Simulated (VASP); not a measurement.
# B18N18O (a cell with a defect) in VASP: notebook, part 2 of 2

VASP 6.6.1. The steps go on from the part before.

## (4) Single point, PBE

INCAR

```
  PREC = Accurate
  ENCUT = 520
  EDIFF = 1E-6
  ISMEAR = -1
  SIGMA = 0.01
  LREAL = Auto
  LASPH = T
  NELM = 120
  ALGO = Normal
  ISIF = 2
  LWAVE = F
  LCHARG = F
  GGA = PE
  NBANDS = 99
  GGA_COMPAT = F
```

KPOINTS

```
Automatic mesh
0
Gamma
  1 1 1
  0.25 0.25 0.25
```

POSCAR

```
B18N18O
1.0
    7.4650312800      0.0000000000      0.0000000000
   -3.7325156400      6.4649067300      0.0000000000
    0.0000000000      0.0000000000      6.4954828800
B N O
18 18 1
Direct
   -0.0643625542      0.2228862782      0.2376369900
    0.4003940600      0.1095977142      0.7601804348
   -0.0648237822      0.5564655687      0.2408498381
    0.4006042854      0.4430088661      0.7693472668
   -0.0647965876      0.8885732215      0.2427722510
    0.4003367114      0.7760374913      0.7625908792
    0.2643021077      0.2138553668      0.2265291168
    0.7336150846      0.1094954699      0.7528688922
    0.2642980934      0.5604832601      0.2218569468
    0.7339272524      0.4431306003      0.7626404521
    0.2694231274      0.8895523540      0.2432050133
    0.7339443700      0.7761316922      0.7643856649
    0.6048678181      0.2246163882      0.2414639572
    1.0672901923      0.1093567208      0.7605725535
    0.6063283450      0.5581536054      0.2716604805
    1.0672749036      0.4431548852      0.7619767601
    0.6047265592      0.8902174835      0.2392188585
    1.0672431382      0.7762291414      0.7560979054
    0.2891297863      0.2194444652      0.7731893214
    0.0459901748      0.1111253464      0.2390935406
    0.2889937679      0.5538480522      0.7784311180
    0.0459730526      0.4459280111      0.2326730788
    0.2898711268      0.8869875838      0.7547137127
    0.0476627174      0.7791803054      0.2465464123
    0.6229696900      0.2204529871      0.7550993653
    0.3808675415      0.1119392793      0.2395828037
    0.6240733039      0.5542194419      0.7764131002
    0.3741097664      0.4423301247      0.2150135757
    0.6229530287      0.8868932282      0.7573572421
    0.3806755619      0.7797628350      0.2365305287
    0.9565244126      0.2203748731      0.7546247278
    0.7141148495      0.1127753316      0.2414220819
    0.9565443863      0.5537425596      0.7560832798
    0.7162507879      0.4450056467      0.2431945445
    0.9564764730      0.8868731197      0.7566338163
    0.7161505407      0.7819139875      0.2396306832
    0.4519216476      0.4821084248      0.4390800580
```

Potentials or basis: VASP PAW PBE potentials, release 64 (B, N, O).

Started as:

```bash
cat potpaw_PBE.64/B/POTCAR potpaw_PBE.64/N/POTCAR potpaw_PBE.64/O/POTCAR > POTCAR
mpirun -np 1 vasp_std > vasp.out
```

Wall time 8.1 min (1 thread of Intel Xeon (Emerald Rapids), shared host); peak memory 0.44 GiB.

The run converged. Its results:

| Property | Result |
| --- | --- |
| Free energy | -319.6145 eV |
| Pressure | 11.1 GPa |
| Largest force | 0.315 eV/Å |
| Band gap on the k mesh | 3.47 eV |

Forces on the atoms (eV/Å):
```
B   -0.141  0.102 -0.001
B    0.144 -0.108 -0.013
B   -0.163  0.115  0.016
B    0.161 -0.116 -0.021
B   -0.141  0.079 -0.021
B    0.170 -0.111  0.019
B   -0.136  0.045 -0.025
B    0.186 -0.107 -0.002
B   -0.117  0.080  0.010
B    0.162 -0.078 -0.012
B   -0.163  0.152  0.003
B    0.163 -0.085 -0.004
B   -0.182  0.115 -0.005
B    0.160 -0.103  0.001
B   -0.062  0.130 -0.059
B    0.174 -0.108  0.015
B   -0.120  0.122  0.013
B    0.171 -0.099 -0.003
N   -0.183  0.107  0.010
N    0.182 -0.063 -0.087
N   -0.213  0.113  0.004
N    0.195 -0.137  0.039
N   -0.198  0.102 -0.002
N    0.134 -0.090 -0.006
N   -0.195  0.100  0.016
N    0.146 -0.127  0.012
N   -0.162  0.074 -0.006
N    0.031 -0.087 -0.113
N   -0.193  0.090 -0.017
N    0.210 -0.107 -0.004
N   -0.195  0.102 -0.010
N    0.263 -0.173  0.015
N   -0.208  0.097  0.003
N    0.191 -0.081 -0.062
N   -0.203  0.115  0.003
N    0.163 -0.064  0.060
O   -0.030  0.003  0.230
```

Stress tensor (GPa, compression positive):
```
14.16 -0.45 -0.13
-0.45 13.20 -0.07
-0.13 -0.07  5.97
```

Levels at points of the mesh, in eV from the valence-band top:
| k point | band 73 | band 74 | band 75 | band 76 | band 77 | band 78 |
| --- | --- | --- | --- | --- | --- | --- |
| (0.25, 0.25, 0.25) | -0.48 | -0.21 | -0.05 | 3.47 | 4.61 | 4.90 |

## (5) Single point, LDA

INCAR

```
  PREC = Accurate
  ENCUT = 520
  EDIFF = 1E-6
  ISMEAR = -1
  SIGMA = 0.01
  LREAL = Auto
  LASPH = True
  NELM = 120
  ALGO = Normal
  ISIF = 2
  LWAVE = False
  LCHARG = True
  GGA = CA
  LELF = True
  LVHAR = True
  NBANDS = 99
  GGA_COMPAT = False
```

KPOINTS is that of step 4.

POSCAR

```
B18N18O
1.0
    7.4650312800      0.0000000000      0.0000000000
   -3.7325156400      6.4649067300      0.0000000000
    0.0000000000      0.0000000000      6.4954828800
B N O
18 18 1
Direct
    0.0027731400      0.1779776800      0.2376463900
    0.3255654500      0.1552225500      0.7589549700
    0.0011105600      0.5090556000      0.2414610800
    0.3257470100      0.4885344700      0.7637816300
    0.0116509700      0.8493780300      0.2241438900
    0.3255611400      0.8217744400      0.7558489200
    0.3372378300      0.1787607300      0.2469013200
    0.6589755200      0.1552629300      0.7575525700
    0.3355277300      0.5092519400      0.2406410500
    0.6588208100      0.4883122700      0.7758624900
    0.3360453300      0.8443782700      0.2416964800
    0.6586469900      0.8213616600      0.7677343000
    0.6691024100      0.1787876900      0.2436614000
    0.9922624700      0.1550777100      0.7621118300
    0.6688164500      0.5101253300      0.2744073400
    0.9921268000      0.4885045400      0.7637458600
    0.6652644800      0.8495439900      0.2196562600
    0.9920182100      0.8212971700      0.7692346000
    0.2147516400      0.2658456900      0.7595719600
    0.1147673700      0.0678281600      0.2402042700
    0.2149425900      0.5993229300      0.7565989300
    0.1127939500      0.3994915500      0.2409710900
    0.2145675400      0.9324871000      0.7570904100
    0.1137615200      0.7328647900      0.2363888000
    0.5482796800      0.2661127900      0.7614798100
    0.4464846700      0.0660994000      0.2481073900
    0.5473052900      0.5988489100      0.7796104800
    0.4442115800      0.3982076400      0.2476082700
    0.5483160600      0.9325197900      0.7551845600
    0.4457753500      0.7331369000      0.2346627700
    0.8816014900      0.2659012500      0.7580279000
    0.7795714600      0.0678377700      0.2319517400
    0.8818261200      0.5987597700      0.7799401900
    0.7807333200      0.3980323400      0.2493320100
    0.8815882600      0.9329114200      0.7747470100
    0.7832838500      0.7395504400      0.2043852000
    0.7514148700      0.6763726000      0.4318125500
```

Potentials or basis: VASP PAW LDA potentials, release 64 (B, N, O).

Started as:

```bash
cat potpaw_LDA.64/B/POTCAR potpaw_LDA.64/N/POTCAR potpaw_LDA.64/O/POTCAR > POTCAR
mpirun -np 1 vasp_std > vasp.out
```

It took 5 min on 1 thread of Intel Xeon (Emerald Rapids), shared host; peak memory 0.36 GiB.

Results (log left out):

```
Free energy            : -351.7792 eV
Pressure               : 2.2 GPa
Largest force          : 0.436 eV/Å
Band gap on the k mesh : 3.36 eV
```

Forces on the atoms (eV/Å):
```
B   -0.172  0.081 -0.016
B    0.188 -0.101 -0.003
B   -0.192  0.109 -0.014
B    0.175 -0.117  0.036
B   -0.112  0.120 -0.025
B    0.173 -0.097  0.009
B   -0.122  0.089 -0.029
B    0.190 -0.098  0.008
B   -0.163  0.058 -0.008
B    0.161 -0.070 -0.010
B   -0.208  0.075 -0.003
B    0.175 -0.126  0.026
B   -0.157  0.097  0.016
B    0.157 -0.099  0.026
B   -0.106  0.054 -0.053
B    0.182 -0.101 -0.001
B   -0.165  0.043  0.015
B    0.148 -0.114 -0.021
N   -0.182  0.115  0.030
N    0.125 -0.140 -0.142
N   -0.204  0.097  0.062
N    0.274 -0.135 -0.016
N   -0.170  0.098  0.049
N    0.177 -0.028 -0.002
N   -0.188  0.095  0.028
N    0.116 -0.060 -0.051
N   -0.125  0.118 -0.057
N    0.113 -0.079  0.070
N   -0.173  0.099  0.048
N    0.230 -0.084 -0.037
N   -0.180  0.096  0.045
N    0.189 -0.074  0.030
N   -0.189  0.129 -0.051
N    0.113 -0.080 -0.046
N   -0.142  0.080 -0.035
N    0.092 -0.026  0.425
O   -0.026 -0.022 -0.303
```

Stress tensor (GPa, compression positive):
```
 2.75 -0.52 -0.02
-0.52  2.36 -0.13
-0.02 -0.13  1.43
```

Levels at points of the mesh, in eV from the valence-band top:
```tsv
k point	band 73	band 74	band 75	band 76	band 77	band 78
(0.25, 0.25, 0.25)	-0.51	-0.16	0.00	3.40	4.34	4.76
```

## (6) Single point, PBE

INCAR

```
SYSTEM = B18N18O
ALGO = Normal ; EDIFF = 1E-6
ENCUT = 520 ; GGA = PE
GGA_COMPAT = .False. ; ISIF = 2
ISMEAR = -1 ; LASPH = .True.
LCHARG = .False. ; LREAL = Auto
LWAVE = .False. ; NBANDS = 99
NELM = 120 ; PREC = Accurate
SIGMA = 0.01
```

KPOINTS is that of step 5.

POSCAR

```
B18N18O
1.0
    7.4650312800      0.0000000000      0.0000000000
   -3.7325156400      6.4649067300      0.0000000000
    0.0000000000      0.0000000000      6.4954828800
B N O
18 18 1
Direct
   -0.1871885621      0.3480887032      0.2438172849
    0.5218695913     -0.0329582481      0.7800000544
   -0.1855574298      0.6807751734      0.2321025285
    0.5216622278      0.3004782716      0.7563570085
   -0.1761082972      1.0188102126      0.2235023980
    0.5211153097      0.6340622025      0.7644461685
    0.1477275620      0.3474744639      0.2456565631
    0.8549722778     -0.0321044075      0.7649152637
    0.1471773535      0.6824840921      0.2453946888
    0.8549189622      0.3004171725      0.7690701511
    0.1489520006      1.0144033431      0.2378997880
    0.8549295949      0.6341053585      0.7518121578
    0.4807646920      0.3462548020      0.2376765559
    1.1886126942     -0.0325670592      0.7555595312
    0.4764517925      0.6714494395      0.2255239567
    1.1883115296      0.3007590181      0.7562085977
    0.4795148873      1.0162766880      0.2744207063
    1.1884804417      0.6340513748      0.7678890226
    0.4109776331      0.0779610629      0.7634993566
   -0.0742457941      0.2375220655      0.2433929901
    0.4108498881      0.4116792571      0.7526742954
   -0.0753031192      0.5705446581      0.2432273365
    0.4100247781      0.7435989722      0.7880684307
   -0.0735716822      0.9035686428      0.2270654895
    0.7453751862      0.0787833485      0.7903704921
    0.2582766691      0.2368023336      0.2423143943
    0.7442823071      0.4113921687      0.7567024794
    0.2577765622      0.5695732597      0.2456105311
    0.7438614769      0.7452475652      0.7537841436
    0.2553552980      0.9027901320      0.2441392009
    1.0774924039      0.0782942463      0.7521077478
    0.5924939048      0.2398951856      0.2420794618
    1.0774338971      0.4114902366      0.7618164949
    0.5915790319      0.5687491179      0.2279142332
    1.0776168666      0.7447884712      0.7556669905
    0.5952254217      0.9002516576      0.2175068469
    0.5586611777      0.9399162670      0.4386739297
```

Potentials or basis: VASP PAW PBE potentials, release 64 (B, N, O).

Started as:

```bash
cat potpaw_PBE.64/B/POTCAR potpaw_PBE.64/N/POTCAR potpaw_PBE.64/O/POTCAR > POTCAR
mpirun -np 1 vasp_std > vasp.out
```

It took 8.6 min on 1 thread of Intel Xeon 8481C, shared host; peak memory 0.43 GiB.

Results (log left out):

| Quantity | Value |
| --- | --- |
| Free energy | -319.4109 eV |
| Pressure | 10.9 GPa |
| Largest force | 0.384 eV/Å |
| Band gap on the k mesh | 3.31 eV |

Forces on the atoms (eV/Å):
```
B   -0.120  0.098 -0.013
B    0.159 -0.091 -0.024
B   -0.152  0.084  0.004
B    0.170 -0.117  0.013
B   -0.183  0.080 -0.008
B    0.169 -0.091 -0.026
B   -0.131  0.078  0.005
B    0.184 -0.086 -0.032
B   -0.146  0.060 -0.025
B    0.159 -0.104  0.010
B   -0.193  0.067  0.004
B    0.175 -0.106  0.000
B   -0.150  0.111  0.004
B    0.174 -0.108  0.014
B   -0.145  0.136 -0.038
B    0.192 -0.104 -0.004
B   -0.203  0.093 -0.093
B    0.161 -0.093  0.010
N   -0.150  0.124 -0.001
N    0.119 -0.058 -0.012
N   -0.167  0.080  0.008
N    0.203 -0.115 -0.009
N   -0.142  0.089  0.029
N    0.201 -0.036  0.068
N   -0.157  0.114 -0.004
N    0.111 -0.043  0.010
N   -0.168  0.114 -0.023
N    0.118 -0.074 -0.020
N   -0.167  0.087  0.034
N    0.197 -0.090 -0.022
N   -0.193  0.092  0.022
N    0.144 -0.084 -0.015
N   -0.168  0.100 -0.015
N    0.116 -0.132  0.066
N   -0.180  0.095 -0.005
N    0.097 -0.112 -0.289
O    0.067 -0.056  0.374
```

Stress tensor (GPa, compression positive):
```
12.77 -0.01  0.14
-0.01 12.83 -0.15
 0.14 -0.15  7.02
```

Levels at points of the mesh, in eV from the valence-band top:
```tsv
k point	band 73	band 74	band 75	band 76	band 77	band 78
(0.25, 0.25, 0.25)	-0.60	-0.32	0.00	3.34	4.27	5.06
```

## (7) The runs side by side

| level | potentials or basis | cell | gap on the mesh (eV) | pressure (GPa) | largest force (eV/Å) |
| --- | --- | --- | --- | --- | --- |
| PBE | VASP PAW PBE potentials, release 64 (B, N, O) | as given, atomic positions A | 3.51 | 11.0 | 0.29 |
| LDA | VASP PAW LDA potentials, release 64 (B, N, O) | as given, atomic positions A | 3.36 | 2.6 | 0.40 |
| PBE | VASP PAW PBE potentials, release 64 (B, N, O) | as given, atomic positions B | 3.47 | 11.1 | 0.32 |
| LDA | VASP PAW LDA potentials, release 64 (B, N, O) | as given, atomic positions C | 3.36 | 2.2 | 0.44 |
| PBE | VASP PAW PBE potentials, release 64 (B, N, O) | as given, atomic positions D | 3.31 | 10.9 | 0.38 |

Alike in all rows: task single point; no spin polarisation; k mesh 1 × 1 × 1, shifted; cutoff (eV) 520; smearing fermi-dirac 0.01 eV.

Absolute energies hang on the potentials; compare differences alone.
